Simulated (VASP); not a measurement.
# Fe (Fd-3m) in VASP: single point with PBE

Aim: the single point of Fe with PBE.

All numbers are computed with VASP 6.6.1; they aren't measurements. Logs are shortened: lines on timing, memory, paths and dates and some standing lists are left out, and cuts for length are marked.

## 1. The cell of the first run

The structure is cubic, space group Fd-3m (No. 227). The conventional cell has a = 4.940 Å, b = 4.940 Å, c = 4.940 Å, α = 90.00°, β = 90.00°, γ = 90.00°. Within 2.8 Å of Fe (site symmetry -43m) lie 4 Fe at 2.14 Å.

This isn't the form of Fe at room conditions, which is bcc.

## 2. Single point, PBE (15.07 Å³/atom)

File INCAR:

```
SYSTEM = Fe
PREC = Accurate
ENCUT = 690
EDIFF = 1E-6
ISMEAR = -1
SIGMA = 0.1
LREAL = .False.
LASPH = .True.
NELM = 120
ALGO = Normal
ISIF = 2
LWAVE = .False.
LCHARG = .False.
GGA = PE
NBANDS = 23
GGA_COMPAT = .False.
```

File KPOINTS:

```
regular mesh
0
Gamma
  13 13 13
  0 0 0
```

File POSCAR:

```
Fe
1.0
    0.0000000000      2.4698793835      2.4698793835
    2.4698793835      0.0000000000      2.4698793835
    2.4698793835      2.4698793835      0.0000000000
Fe
2
Direct
    0.1250000000      0.1250000000      0.1250000000
    0.8750000000      0.8750000000      0.8750000000
```

Potentials or basis: VASP PAW PBE potentials, release 64 (Fe_sv).

Command:

```console
$ cat potpaw_PBE.64/Fe_sv/POTCAR > POTCAR
$ mpirun -np 1 vasp_std > vasp.out
```

OUTCAR:

```text
SYSTEM = Fe
   PREC = Accurate
   ENCUT = 690
   EDIFF = 1E-6
   ISMEAR = -1
   LREAL = .False.
   LASPH = .True.
   NELM = 120
   ISIF = 2
   GGA = PE

 ion  position               nearest neighbor table
   1  0.125  0.125  0.125-   2 2.14   2 2.14   2 2.14   2 2.14
   2  0.875  0.875  0.875-   1 2.14   1 2.14   1 2.14   1 2.14

  LATTYP: Found a face centered cubic cell.
 ALAT       =     4.9397587670

  Lattice vectors:

 A1 = (   0.0000000000,   2.4698793835,   2.4698793835)
 A2 = (   2.4698793835,   0.0000000000,   2.4698793835)
 A3 = (   2.4698793835,   2.4698793835,   0.0000000000)

Analysis of symmetry for initial positions (statically):
=====================================================================
 Subroutine PRICEL returns:
 Original cell was already a primitive cell.

 Routine SETGRP: Setting up the symmetry group for a
 face centered cubic supercell.

 Subroutine GETGRP returns: Found 48 space group operations
 (whereof 12 operations were pure point group operations)
 out of a pool of 48 trial point group operations.

The static configuration has the point symmetry D_3d.
 The point group associated with its full space group is O_h .

Analysis of symmetry for dynamics (positions and initial velocities):
=====================================================================
 Subroutine PRICEL returns:
 Original cell was already a primitive cell.

 Routine SETGRP: Setting up the symmetry group for a
 face centered cubic supercell.

 Subroutine GETGRP returns: Found 48 space group operations
 (whereof 12 operations were pure point group operations)
 out of a pool of 48 trial point group operations.

The dynamic configuration has the point symmetry D_3d.
 The point group associated with its full space group is O_h .

 Subroutine INISYM returns: Found 48 space group operations
 (whereof 12 operations are pure point group operations),
 and found     1 'primitive' translations

----------------------------------------------------------------------------------------

                                     Primitive cell

  volume of cell :      30.1340

  direct lattice vectors                    reciprocal lattice vectors
     0.000000000  2.469879383  2.469879383    -0.202439035  0.202439035  0.202439035
     2.469879383  0.000000000  2.469879383     0.202439035 -0.202439035  0.202439035
     2.469879383  2.469879383  0.000000000     0.202439035  0.202439035 -0.202439035

  length of vectors
     3.492936922  3.492936922  3.492936922     0.350634695  0.350634695  0.350634695

  position of ions in fractional coordinates (direct lattice)
     0.125000000  0.125000000  0.125000000
     0.875000000  0.875000000  0.875000000

  ion indices of the primitive-cell ions
   primitive index   ion index
                 1           1
                 2           2

----------------------------------------------------------------------------------------

 KPOINTS: regular mesh

Automatic generation of k-mesh.
 Grid dimensions read from file:
 generate k-points for:   13   13   13

 Generating k-lattice:

  Cartesian coordinates                     Fractional coordinates (reciprocal lattice)
    -0.015572233  0.015572233  0.015572233     0.076923077  0.000000000  0.000000000
     0.015572233 -0.015572233  0.015572233     0.000000000  0.076923077  0.000000000
     0.015572233  0.015572233 -0.015572233     0.000000000  0.000000000  0.076923077

  Length of vectors
     0.026971900  0.026971900  0.026971900

  Shift w.r.t. Gamma in fractional coordinates (k-lattice)
     0.000000000  0.000000000  0.000000000

 Subroutine IBZKPT returns following result:
 ===========================================

 Found     84 irreducible k-points:

 Following reciprocal coordinates:
            Coordinates               Weight
  0.000000  0.000000  0.000000      1.000000
  0.076923  0.000000  0.000000      8.000000
  0.153846  0.000000  0.000000      8.000000
  0.230769  0.000000  0.000000      8.000000
  0.307692  0.000000  0.000000      8.000000
  0.384615  0.000000  0.000000      8.000000
[... 16 lines left out ...]
  0.384615  0.153846  0.000000     24.000000
  0.461538  0.153846  0.000000     24.000000
 [... further k-points ...]
   k-points           NKPTS =     84   k-points in BZ     NKDIM =     84   number of bands    NBANDS=     23
   number of dos      NEDOS =    301   number of ions     NIONS =      2
   total plane-waves  NPLWV =  27000
   dimension x,y,z NGX =    30 NGY =   30 NGZ =   30
   dimension x,y,z NGXF=    60 NGYF=   60 NGZF=   60
   ions per type =               2
   NGX,Y,Z   is equivalent  to a cutoff of  14.28, 14.28, 14.28 a.u.
   NGXF,Y,Z  is equivalent  to a cutoff of  28.56, 28.56, 28.56 a.u.
 SYSTEM =  Fe
   PREC   = accura    normal or accurate (medium, high low for compatibility)
   ISTART =      0    job   : 0-new  1-cont  2-samecut
   ICHARG =      2    charge: 1-file 2-atom 10-const
   ISPIN  =      1    spin polarized calculation?
   LNONCOLLINEAR =      F non collinear calculations
   LSORBIT =      F    spin-orbit coupling
   LASPH  =      T    aspherical Exc in radial PAW
   ENCUT  =  690.0 eV  50.71 Ry    7.12 a.u.   7.48  7.48  7.48*2*pi/ulx,y,z
   NELM   =    120;   NELMIN=  2; NELMDL= -5     # of ELM steps
   EDIFF  = 0.1E-05   stopping-criterion for ELM
   LREAL  =      F    real-space projection
   EDIFFG = 0.1E-04   stopping-criterion for IOM
   NSW    =      0    number of steps for IOM
   IBRION =     -1    ionic relax: 0-MD 1-quasi-New 2-CG
   NFREE  =      0    steps in history (QN), initial steepest desc. (CG)
   ISIF   =      2    stress and relaxation
   ISYM   =      2    0-nonsym 1-usesym 2-fastsym
   POTIM  = 0.5000    time-step for ionic-motion
   TEBEG  =    0.0;   TEEND  =   0.0 temperature during run
   PSTRESS=    0.0 pullay stress
   NELECT =      32.0000    total number of electrons
   NUPDOWN=      -1.0000    fix difference up-down
   EMIN   =  10.00;   EMAX   =-10.00  energy-range for DOS
   EFERMI =   0.00;   METHOD = LEGACY
   ISMEAR =    -1;   SIGMA  =   0.10  broadening in eV -4-tet -1-fermi 0-gaus
   EFERMI_NEDOS =   21; number of points for ismear=-14 and -15
   IALGO  =     38    algorithm
   IMIX   =      4    mixing-type and parameters
     AMIX     =   0.40;   BMIX     =  1.00
     AMIX_MAG =   1.60;   BMIX_MAG =  1.00
  volume/ion in A,a.u.               =      15.07       101.68
  Fermi-wavevector in a.u.,A,eV,Ry     =   1.670215  3.156249 37.955065  2.789619
  Thomas-Fermi vector in A             =   2.755752
   LORBIT       =      0    0 simple, 1 ext, 2 COOP (PROOUT), +10 PAW based schemes
   GGA     = PE    functional components
   LHFCALC =     F    Hartree Fock is set to
   AEXX    =    0.0000 exact exchange contribution
   IVDW    =     0    specifies the selected vdW correction
   LEPSILON=     F    determine dielectric tensor
   LRPA    =     F    only Hartree local field effects (RPA)
 non-spin polarized calculation
  energy-cutoff  :      690.00
  volume of cell :       30.13
 maximum number of plane-waves:      1266
 NGX is ok and might be reduce to    30
   NGX = 15   NGY = 15   NGZ = 15

 number of electron      32.0000030 magnetization

 Free energy of the ion-electron system (eV)
  ---------------------------------------------------
  ext. energy  EPLUGINS =         0.00000000
  ---------------------------------------------------
  free energy    TOTEN  =       -14.16744477 eV

  energy without entropy =      -14.07934785  energy(sigma->0) =      -14.12339631

 E-fermi :   8.0147     XC(G=0): -11.7510

 val. band max:        7.9959036120   @ k =   0.3846   0.0000   0.0000
 cond. band min:       8.0229040174   @ k =   0.2308   0.2308   0.0000
 fundamental gap:      0.0270004055
 Fermi energy:         8.0147489764

 k-point     1 :       0.0000    0.0000    0.0000
  band No.  band energies     occupation
      1     -79.0436      2.00000
      2     -78.7017      2.00000
      3     -45.2296      2.00000
      4     -45.2296      2.00000
      5     -45.2296      2.00000
      6     -44.6993      2.00000
[... 15 lines left out ...]
     22      21.8482      0.00000
     23      22.0656      0.00000

 k-point     2 :       0.0769    0.0000    0.0000
  band No.  band energies     occupation
      1     -79.0399      2.00000
      2     -78.7055      2.00000
      3     -45.2333      2.00000
      4     -45.2333      2.00000
      5     -45.2290      2.00000
      6     -44.7004      2.00000
[... 15 lines left out ...]
     22      21.0096      0.00000
     23      22.5656      0.00000

 k-point     3 :       0.1538    0.0000    0.0000
  band No.  band energies     occupation
      1     -79.0293      2.00000
      2     -78.7163      2.00000
      3     -45.2434      2.00000
      4     -45.2434      2.00000
      5     -45.2275      2.00000
      6     -44.7038      2.00000
[... 15 lines left out ...]
     22      20.2005      0.00000
     23      21.9905      0.00000

 k-point     4 :       0.2308    0.0000    0.0000
  band No.  band energies     occupation
      1     -79.0128      2.00000
      2     -78.7330      2.00000
      3     -45.2569      2.00000
      4     -45.2569      2.00000
      5     -45.2252      2.00000
      6     -44.7080      2.00000
[... 15 lines left out ...]
     22      19.5120      0.00000
     23      21.4041      0.00000

 k-point     5 :       0.3077    0.0000    0.0000
  band No.  band energies     occupation
      1     -78.9929      2.00000
      2     -78.7531      2.00000
      3     -45.2705      2.00000
      4     -45.2705      2.00000
      5     -45.2231      2.00000
      6     -44.7126      2.00000
[... 434 lines left out ...]
 k-point    22 :       0.3077    0.1538    0.0000
  band No.  band energies     occupation
      1     -78.9938      2.00000
      2     -78.7522      2.00000
      3     -45.2897      2.00000
      4     -45.2864      2.00000
      5     -45.1741      2.00000
      6     -44.7594      2.00000
[... 15 lines left out ...]
     22      18.3686      0.00000
     23      19.7919      0.00000

 k-point    23 :       0.3846    0.1538    0.0000
  band No.  band energies     occupation
      1     -78.9735      2.00000
      2     -78.7727      2.00000
      3     -45.3064      2.00000
      4     -45.2968      2.00000
      5     -45.1634      2.00000
      6     -44.7711      2.00000
[... 15 lines left out ...]
     22      17.3229      0.00000
     23      19.6314      0.00000

 k-point    24 :       0.4615    0.1538    0.0000
  band No.  band energies     occupation
      1     -78.9551      2.00000
      2     -78.7912      2.00000
      3     -45.3199      2.00000
      4     -45.3018      2.00000
      5     -45.1560      2.00000
      6     -44.7787      2.00000
[... 15 lines left out ...]
     22      16.5831      0.00000
     23      19.5930      0.00000

 [... further k-points ...]

------------------------ aborting loop because EDIFF is reached ----------------------------------------

  FORCE on cell =-STRESS in cart. coord.  units (eV):
  Direction    XX          YY          ZZ          XY          YZ          ZX
  --------------------------------------------------------------------------------------
  -------------------------------------------------------------------------------------
  Total       -1.2559455     -1.2559455     -1.2559455      0.0000000     -0.0000000      0.0000000
  in kB      -66.7765758    -66.7765758    -66.7765758      0.0000000     -0.0000000      0.0000000
  external PRESSURE =     -66.7765758 kB  Pullay stress =       0.0000000 kB

 VOLUME and BASIS-vectors are now :
 -----------------------------------------------------------------------------
  energy-cutoff  :      690.00
  volume of cell :       30.13
      direct lattice vectors                 reciprocal lattice vectors
     0.000000000  2.469879383  2.469879383    -0.202439035  0.202439035  0.202439035
     2.469879383  0.000000000  2.469879383     0.202439035 -0.202439035  0.202439035
     2.469879383  2.469879383  0.000000000     0.202439035  0.202439035 -0.202439035

 POSITION                                       TOTAL-FORCE (eV/Angst)
 -----------------------------------------------------------------------------------
      0.61747      0.61747      0.61747        -0.000000      0.000000     -0.000000
      4.32229      4.32229      4.32229         0.000000     -0.000000      0.000000
 -----------------------------------------------------------------------------------
    total drift:                               -0.000000      0.000000      0.000000

  FREE ENERGIE OF THE ION-ELECTRON SYSTEM (eV)
  ---------------------------------------------------
  free  energy   TOTEN  =       -14.1674447718 eV

  energy  without entropy=      -14.0793478534  energy(sigma->0) =      -14.12339631
```

It took 70 s on 1 thread of Intel Xeon 6975P-C (Granite Rapids), shared host; peak memory 0.21 GiB.

What came out:

| Quantity | Value |
| --- | --- |
| Free energy | -14.1674 eV |
| Pressure | -6.7 GPa |
| Band gap on the k mesh | zero (bands 16 and 17 overlap by 0.75 eV) |

Caveat: the cell stands under tension; the run has no spin polarisation. Spin polarisation is off, so any magnetic state and its effect on volume and gap are missing.

The gap in the log of VASP goes by the Fermi energy; the results here count the filled bands.